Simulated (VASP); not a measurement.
Wanted: the native input for a VASP 6.6.1 run.

* Task: electric field gradients
* Functional: r2SCAN
* Potentials or basis: VASP PAW PBE potentials, release 64 (B, H)
* Cutoff: 520 eV
* k mesh: 7 × 5 × 5
* Occupations: fermi-dirac, width 0.02 eV
* Spin: no spin polarisation
* Dipole correction: no
* Further INCAR settings: LREAL = Auto; ALGO = Normal; EDIFF = 1e-08; NBANDS = 26

BH3:

```
B H
1.0
     4.40430    0.00000    0.00000
     0.00000    6.50070    0.00000
    -2.87322    0.00000    5.54417
B H
4 12
Cartesian
  0.9724 3.5167 3.5760
  -0.8779 0.2664 4.7403
  0.5587 2.9840 1.9682
  2.4090 6.2343 0.8039
  0.2903 3.1865 4.5000
  -0.1958 6.4368 3.8163
  1.2408 3.3142 1.0442
  1.7269 0.0639 1.7279
  0.2041 4.0557 2.6490
  2.7636 0.8054 0.1231
  1.3270 2.4450 2.8952
  -1.2325 5.6953 5.4211
  1.9331 4.2094 3.7322
  -1.8386 0.9591 4.5841
  -0.4020 2.2913 1.8120
  3.3697 5.5416 0.9601
```

These files were run (other wordings do the same):

POSCAR

```
BH3
1.0
    4.4043000000      0.0000000000      0.0000000000
    0.0000000000      6.5007000000      0.0000000000
   -2.8732200000      0.0000000000      5.5441700000
B H
4 12
Direct
    0.6415522394      0.5409735253      0.6449959008
    0.3584477606      0.0409735253      0.8550040992
    0.3584477606      0.4590264747      0.3550040992
    0.6415522394      0.9590264747      0.1449959008
    0.5954134940      0.4901763120      0.8116599608
    0.4045865060      0.9901763120      0.6883400392
    0.4045865060      0.5098236880      0.1883400392
    0.5954134940      0.0098236880      0.3116599608
    0.3580434276      0.6238940652      0.4778001051
    0.6419565724      0.1238940652      0.0221998949
    0.6419565724      0.3761059348      0.5221998949
    0.3580434276      0.8761059348      0.9778001051
    0.8780631231      0.6475366334      0.6731718190
    0.1219368769      0.1475366334      0.8268281810
    0.1219368769      0.3524633666      0.3268281810
    0.8780631231      0.8524633666      0.1731718190
```

INCAR.step1

```
  PREC = Accurate
  ENCUT = 520
  ISMEAR = -1
  SIGMA = 0.02
  LREAL = Auto
  LASPH = T
  NELM = 100
  NBANDS = 26
  GGA = PE
  ALGO = Normal
  EDIFF = 1E-4
  LWAVE = T
  LCHARG = F
```

INCAR.step2

```
  PREC = Accurate
  ENCUT = 520
  EDIFF = 1E-8
  ISMEAR = -1
  SIGMA = 0.02
  LREAL = Auto
  LASPH = T
  NELM = 100
  ALGO = Normal
  ISIF = 2
  LWAVE = F
  LCHARG = F
  METAGGA = R2SCAN
  LMIXTAU = T
  LEFG = T
  NBANDS = 26
  ISTART = 1
```

KPOINTS

```
Automatic mesh
0
Gamma
  7 5 5
```

Potentials or basis: VASP PAW PBE potentials, release 64 (B, H).

Run with:

```sh
$ cat potpaw_PBE.64/B/POTCAR potpaw_PBE.64/H/POTCAR > POTCAR
$ cp INCAR.step1 INCAR
$ mpirun -np 1 vasp_std > vasp.out
$ cp INCAR.step2 INCAR
$ mpirun -np 1 vasp_std > vasp.out
```

Results of the run:

The pressure is -0.8 GPa, the largest force is 0.155 eV/Å and the band gap on the k mesh is 5.93 eV, indirect (least direct gap 6.01 eV).

Caveat: without QUAD_EFG the Cq values of the log hold for a quadrupole moment of 1 mb, not for the nuclei; the PAW data sets were made with another functional, which shifts forces and pressure a little.

Run time: 18 min on 1 thread of Oxide Virtual Turin-like Processor, with other jobs on the host, peak memory 0.34 GiB.
